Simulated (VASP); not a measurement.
Runs of VASP 6.6.1 on Ti. The structure is that of space group Fm-3m (No. 225), or close to it. The cells are those of the table. This isn't the form of Ti at room conditions, which is hcp.

```tsv
task	cell	gap on the mesh (eV)	pressure (GPa)
single point	a = 2.854 Å, angles 60.0°, 1 atom	none	1.6
relaxation of cell and atoms	relaxed to 4 GPa from a = 2.871 Å, angles 60.0°, 1 atom	none	4.0
single point	a = 2.838 Å, angles 60.0°, 1 atom	none	3.6
relaxation of cell and atoms	relaxed to 6 GPa from a = 2.871 Å, angles 60.0°, 1 atom	none	6.0
single point	a = 2.810 Å, angles 60.0°, 1 atom	none	(a)
```

Alike in all rows: level PBEsol; potentials or basis VASP PAW PBE potentials, release 64 (Ti_sv); no spin polarisation; k mesh 12 × 12 × 12; cutoff (eV) 500; smearing fermi-dirac 0.1 eV.

Q: Fill in the values left out.

A: (a) 7.5.

Caveats: the PAW data sets were made with another functional, which shifts forces and pressure a little; the cell is relaxed towards a set pressure, so the run minimises the enthalpy, not the energy (at least some runs); the cell stands under pressure (at least some runs).

A gap of «none» marks levels without a gap at the run's occupations.

Wall time of the runs: PBEsol single point (3 runs), 9.6 to 15 s each; PBEsol cell relaxation (2 runs), 27 to 52 s each. They ran on one MPI rank of Intel Xeon 8481C or Intel Xeon Platinum 8259CL (Skylake/Cascade Lake). The times give a sense of scale, and aren't a controlled comparison. The hosts were shared with other jobs, which can slow a run.
